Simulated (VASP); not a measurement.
# Tl (P6_3/mmc) in VASP: relaxation of cell and atoms with PBEsol

Aim: the relaxation of cell and atoms of Tl with PBEsol.

All numbers are computed with VASP 6.6.1; they aren't measurements. Logs are shortened: lines on timing, memory, paths and dates and some standing lists are left out, and cuts for length are marked.

## 1. The cell of the first run

It takes space group P6_3/mmc (No. 194, hexagonal). Conventional cell: a = 3.430 Å, b = 3.430 Å, c = 5.601 Å, α = 90.00°, β = 90.00°, γ = 120.00°. Within 4.5 Å of Tl (site symmetry -6m2) lie 12 Tl at 3.43 Å.

## 2. Relaxation of cell and atoms, PBEsol

Input file INCAR:

```
  PREC = Accurate
  ENCUT = 500
  EDIFF = 1E-7
  ISMEAR = -1
  SIGMA = 0.1
  LREAL = False
  LASPH = True
  NELM = 120
  ALGO = Normal
  ISIF = 3
  LWAVE = False
  LCHARG = False
  GGA = PS
  IBRION = 2
  NSW = 80
  EDIFFG = -0.01
  GGA_COMPAT = False
  NELMIN = 4
```

Input file KPOINTS:

```
Automatic mesh
0
Gamma
  8 8 4
```

Input file POSCAR:

```
Tl
1.0
    3.4300000000      0.0000000000      0.0000000000
   -1.7150000000      2.9704671350      0.0000000000
    0.0000000000      0.0000000000      5.6011900000
Tl
2
Direct
    0.3333333333      0.6666666667      0.2500000000
    0.6666666667      0.3333333333      0.7500000000
```

Potentials or basis: VASP PAW PBE potentials, release 64 (Tl_d).

The run is started by

```bash
> cat potpaw_PBE.64/Tl_d/POTCAR > POTCAR
> mpirun -np 1 vasp_std > vasp.out
```

OUTCAR:

```text
PREC = Accurate
   ENCUT = 500
   EDIFF = 1E-7
   ISMEAR = -1
   LREAL = False
   LASPH = True
   NELM = 120
   ISIF = 3
   GGA = PS
   IBRION = 2
   NSW = 80
   EDIFFG = -0.01
   NELMIN = 4

 ion  position               nearest neighbor table
   1  0.333  0.667  0.250-   2 3.43   2 3.43   2 3.43   2 3.43   2 3.43   2 3.43
   2  0.667  0.333  0.750-   1 3.43   1 3.43   1 3.43   1 3.43   1 3.43   1 3.43

  LATTYP: Found a hexagonal cell.
 ALAT       =     3.4300000000
 C/A-ratio  =     1.6330000000

  Lattice vectors:

 A1 = (   3.4300000000,   0.0000000000,   0.0000000000)
 A2 = (  -1.7150000000,   2.9704671350,   0.0000000000)
 A3 = (   0.0000000000,   0.0000000000,   5.6011900000)

Analysis of symmetry for initial positions (statically):
=====================================================================
 Subroutine PRICEL returns:
 Original cell was already a primitive cell.

 Routine SETGRP: Setting up the symmetry group for a
 hexagonal supercell.

 Subroutine GETGRP returns: Found 24 space group operations
 (whereof 12 operations were pure point group operations)
 out of a pool of 24 trial point group operations.

The static configuration has the point symmetry D_3d.
 The point group associated with its full space group is D_6h.

Analysis of symmetry for dynamics (positions and initial velocities):
=====================================================================
 Subroutine PRICEL returns:
 Original cell was already a primitive cell.

 Routine SETGRP: Setting up the symmetry group for a
 hexagonal supercell.

 Subroutine GETGRP returns: Found 24 space group operations
 (whereof 12 operations were pure point group operations)
 out of a pool of 24 trial point group operations.

The dynamic configuration has the point symmetry D_3d.
 The point group associated with its full space group is D_6h.

 Subroutine INISYM returns: Found 24 space group operations
 (whereof 12 operations are pure point group operations),
 and found     1 'primitive' translations

----------------------------------------------------------------------------------------

                                     Primitive cell

  volume of cell :      57.0689

  direct lattice vectors                    reciprocal lattice vectors
     3.430000000  0.000000000  0.000000000     0.291545190  0.168323694  0.000000000
    -1.715000000  2.970467135  0.000000000     0.000000000  0.336647387  0.000000000
     0.000000000  0.000000000  5.601190000     0.000000000  0.000000000  0.178533490

  length of vectors
     3.430000000  3.430000000  5.601190000     0.336647387  0.336647387  0.178533490

  position of ions in fractional coordinates (direct lattice)
     0.333333333  0.666666667  0.250000000
     0.666666667  0.333333333  0.750000000

  ion indices of the primitive-cell ions
   primitive index   ion index
                 1           1
                 2           2

----------------------------------------------------------------------------------------

 KPOINTS: Automatic mesh

Automatic generation of k-mesh.
 Grid dimensions read from file:
 generate k-points for:    8    8    4

 Generating k-lattice:

  Cartesian coordinates                     Fractional coordinates (reciprocal lattice)
     0.036443149  0.021040462  0.000000000     0.125000000 -0.000000000  0.000000000
     0.000000000  0.042080923  0.000000000     0.000000000  0.125000000  0.000000000
     0.000000000  0.000000000  0.044633373     0.000000000  0.000000000  0.250000000

  Length of vectors
     0.042080923  0.042080923  0.044633373

  Shift w.r.t. Gamma in fractional coordinates (k-lattice)
     0.000000000  0.000000000  0.000000000

 Subroutine IBZKPT returns following result:
 ===========================================

 Found     30 irreducible k-points:

 Following reciprocal coordinates:
            Coordinates               Weight
  0.000000  0.000000  0.000000      1.000000
  0.125000  0.000000  0.000000      6.000000
  0.250000  0.000000  0.000000      6.000000
  0.375000 -0.000000  0.000000      6.000000
  0.500000  0.000000  0.000000      3.000000
  0.125000  0.125000  0.000000      6.000000
[... 16 lines left out ...]
  0.250000  0.000000  0.500000      6.000000
  0.375000 -0.000000  0.500000      6.000000
 [... further k-points ...]
   k-points           NKPTS =     30   k-points in BZ     NKDIM =     30   number of bands    NBANDS=     17
   number of dos      NEDOS =    301   number of ions     NIONS =      2
   total plane-waves  NPLWV =  32928
   dimension x,y,z NGX =    28 NGY =   28 NGZ =   42
   dimension x,y,z NGXF=    56 NGYF=   56 NGZF=   84
   ions per type =               2
   NGX,Y,Z   is equivalent  to a cutoff of  13.57, 13.57, 12.47 a.u.
   NGXF,Y,Z  is equivalent  to a cutoff of  27.14, 27.14, 24.93 a.u.
 SYSTEM =  unknown system
   PREC   = accura    normal or accurate (medium, high low for compatibility)
   ISTART =      0    job   : 0-new  1-cont  2-samecut
   ICHARG =      2    charge: 1-file 2-atom 10-const
   ISPIN  =      1    spin polarized calculation?
   LNONCOLLINEAR =      F non collinear calculations
   LSORBIT =      F    spin-orbit coupling
   LASPH  =      T    aspherical Exc in radial PAW
   ENCUT  =  500.0 eV  36.75 Ry    6.06 a.u.   6.25  6.25 10.21*2*pi/ulx,y,z
   NELM   =    120;   NELMIN=  4; NELMDL= -5     # of ELM steps
   EDIFF  = 0.1E-06   stopping-criterion for ELM
   LREAL  =      F    real-space projection
   EDIFFG = -.1E-01   stopping-criterion for IOM
   NSW    =     80    number of steps for IOM
   IBRION =      2    ionic relax: 0-MD 1-quasi-New 2-CG
   NFREE  =      1    steps in history (QN), initial steepest desc. (CG)
   ISIF   =      3    stress and relaxation
   ISYM   =      2    0-nonsym 1-usesym 2-fastsym
   POTIM  = 0.5000    time-step for ionic-motion
   TEBEG  =    0.0;   TEEND  =   0.0 temperature during run
   PSTRESS=    0.0 pullay stress
   NELECT =      26.0000    total number of electrons
   NUPDOWN=      -1.0000    fix difference up-down
   EMIN   =  10.00;   EMAX   =-10.00  energy-range for DOS
   EFERMI =   0.00;   METHOD = LEGACY
   ISMEAR =    -1;   SIGMA  =   0.10  broadening in eV -4-tet -1-fermi 0-gaus
   EFERMI_NEDOS =   21; number of points for ismear=-14 and -15
   IALGO  =     38    algorithm
   IMIX   =      4    mixing-type and parameters
     AMIX     =   0.40;   BMIX     =  1.00
     AMIX_MAG =   1.60;   BMIX_MAG =  1.00
  volume/ion in A,a.u.               =      28.53       192.56
  Fermi-wavevector in a.u.,A,eV,Ry     =   1.259697  2.380483 21.590234  1.586837
  Thomas-Fermi vector in A             =   2.393244
   LORBIT       =      0    0 simple, 1 ext, 2 COOP (PROOUT), +10 PAW based schemes
   GGA     = PS    functional components
   LHFCALC =     F    Hartree Fock is set to
   AEXX    =    0.0000 exact exchange contribution
   IVDW    =     0    specifies the selected vdW correction
   LEPSILON=     F    determine dielectric tensor
   LRPA    =     F    only Hartree local field effects (RPA)
 conjugate gradient relaxation of ions
 non-spin polarized calculation
  energy-cutoff  :      500.00
  volume of cell :       57.07
 maximum number of plane-waves:      1462
 NGX is ok and might be reduce to    28

--------------------------------------- Ionic step        1  -------------------------------------------

 number of electron      26.0000010 magnetization

 Free energy of the ion-electron system (eV)
  ---------------------------------------------------
  ext. energy  EPLUGINS =         0.00000000
  ---------------------------------------------------
  free energy    TOTEN  =        -5.19062655 eV

  energy without entropy =       -5.13093085  energy(sigma->0) =       -5.16077870

------------------------ aborting loop because EDIFF is reached ----------------------------------------

  FORCE on cell =-STRESS in cart. coord.  units (eV):
  Direction    XX          YY          ZZ          XY          YZ          ZX
  --------------------------------------------------------------------------------------
  -------------------------------------------------------------------------------------
  Total        0.0964714      0.0964714      0.3428347      0.0000000      0.0000000      0.0000000
  in kB        2.7083834      2.7083834      9.6248985      0.0000000      0.0000000      0.0000000
  external PRESSURE =       5.0138884 kB  Pullay stress =       0.0000000 kB
[... 89 lines left out ...]
  FREE ENERGIE OF THE ION-ELECTRON SYSTEM (eV)
  ---------------------------------------------------
  free  energy   TOTEN  =        -5.1933231721 eV

  energy  without entropy=       -5.1325845600  energy(sigma->0) =       -5.16295387

[... ionic steps 4 to 10 ...]

--------------------------------------- Ionic step       11  -------------------------------------------

 number of electron      26.0000001 magnetization

------------------------ aborting loop because EDIFF is reached ----------------------------------------

  FORCE on cell =-STRESS in cart. coord.  units (eV):
  Direction    XX          YY          ZZ          XY          YZ          ZX
  --------------------------------------------------------------------------------------
  -------------------------------------------------------------------------------------
  Total       -0.0100558     -0.0100558     -0.0238920      0.0000000     -0.0000000      0.0000000
  in kB       -0.2786877     -0.2786877     -0.6621461      0.0000000     -0.0000000      0.0000000
  external PRESSURE =      -0.4065072 kB  Pullay stress =       0.0000000 kB
[... 57 lines left out ...]
  energy  without entropy=       -5.1678375832  energy(sigma->0) =       -5.19087799

--------------------------------------- Ionic step       13  -------------------------------------------

 number of electron      26.0000002 magnetization

 Free energy of the ion-electron system (eV)
  ---------------------------------------------------
  ext. energy  EPLUGINS =         0.00000000
  ---------------------------------------------------
  free energy    TOTEN  =        -5.21401350 eV

  energy without entropy =       -5.16862689  energy(sigma->0) =       -5.19132019

 E-fermi :   6.2586     XC(G=0): -10.3114

 val. band max:        6.2019106286   @ k =   0.3750   0.2500   0.2500
 cond. band min:       6.2788236915   @ k =   0.3750  -0.0000   0.0000
 fundamental gap:      0.0769130629
 Fermi energy:         6.2586446210

 k-point     1 :       0.0000    0.0000    0.0000
  band No.  band energies     occupation
      1      -5.5055      2.00000
      2      -5.3733      2.00000
      3      -5.2445      2.00000
      4      -5.2445      2.00000
      5      -5.2117      2.00000
      6      -5.2117      2.00000
[... 9 lines left out ...]
     16      15.6546      0.00000
     17      17.3931      0.00000
[... 443 lines left out ...]
      1      -5.5121      2.00000
      2      -5.5121      2.00000
      3      -5.3456      2.00000
      4      -5.3456      2.00000
      5      -4.9515      2.00000
      6      -4.9515      2.00000
[... 9 lines left out ...]
     16      10.6794      0.00000
     17      12.8602      0.00000

 [... further k-points ...]

------------------------ aborting loop because EDIFF is reached ----------------------------------------

  FORCE on cell =-STRESS in cart. coord.  units (eV):
  Direction    XX          YY          ZZ          XY          YZ          ZX
  --------------------------------------------------------------------------------------
  -------------------------------------------------------------------------------------
  Total       -0.0083533     -0.0083533     -0.0057429      0.0000000      0.0000000      0.0000000
  in kB       -0.2317307     -0.2317307     -0.1593137      0.0000000      0.0000000      0.0000000
  external PRESSURE =      -0.2075917 kB  Pullay stress =       0.0000000 kB
[... 17 lines left out ...]
  FREE ENERGIE OF THE ION-ELECTRON SYSTEM (eV)
  ---------------------------------------------------
  free  energy   TOTEN  =        -5.2140134976 eV

  energy  without entropy=       -5.1686268921  energy(sigma->0) =       -5.19132019

 reached required accuracy - stopping structural energy minimisation
```

It took 5 min on 1 thread of Intel Xeon 8481C, shared host; peak memory 0.19 GiB.

What came out:

- Free energy: -5.2140 eV
- Relaxed volume: 28.88 Å³/atom
- Relaxed cell: a = 3.336 Å, b = 3.336 Å, c = 5.992 Å, α = 90.00°, β = 90.00°, γ = 120.00°
- Space group after relaxing (to 0.1 Å): P6_3/mmc (No. 194)
- Energy gained by relaxing: 11.7 meV/atom
- Ionic steps: 13
- Pressure after relaxing: 0.0 GPa
- Band gap on the k mesh: zero (bands 13 and 14 overlap by 4.73 eV)

The path:
```
step  energy change (eV)  largest force (eV/Å)  pressure (GPa)  volume (Å³)
   1              0.0000                0.0000            0.50        57.07
   2             -0.0023                0.0000            0.04        57.81
   3             -0.0027                0.0000           -0.26        58.31
   4             -0.0054                0.0000           -0.34        58.41
   5             -0.0127                0.0000           -0.51        58.61
   6             -0.0207                0.0000           -0.67        58.94
   7             -0.0207                0.0000           -0.66        58.88
   8             -0.0229                0.0000           -0.19        58.08
   9             -0.0229                0.0000           -0.19        58.09
  10             -0.0233                0.0000           -0.09        57.92
  11             -0.0234                0.0000           -0.04        57.81
  12             -0.0233                0.0000            0.07        57.60
  13             -0.0234                0.0000           -0.02        57.75
```

Final structure:
```
Tl
1.0
     3.33621    0.00000    0.00000
    -1.66810    2.88924    0.00000
     0.00000    0.00000    5.99169
Tl
2
Direct
  0.33333 0.66667 0.25000
  0.66667 0.33333 0.75000
```

Caveat: the PAW data sets were made with another functional, which shifts forces and pressure a little; spin-orbit coupling is left out, which moves the levels of the heavy elements.

The gap in the log of VASP goes by the Fermi energy; the results here count the filled bands.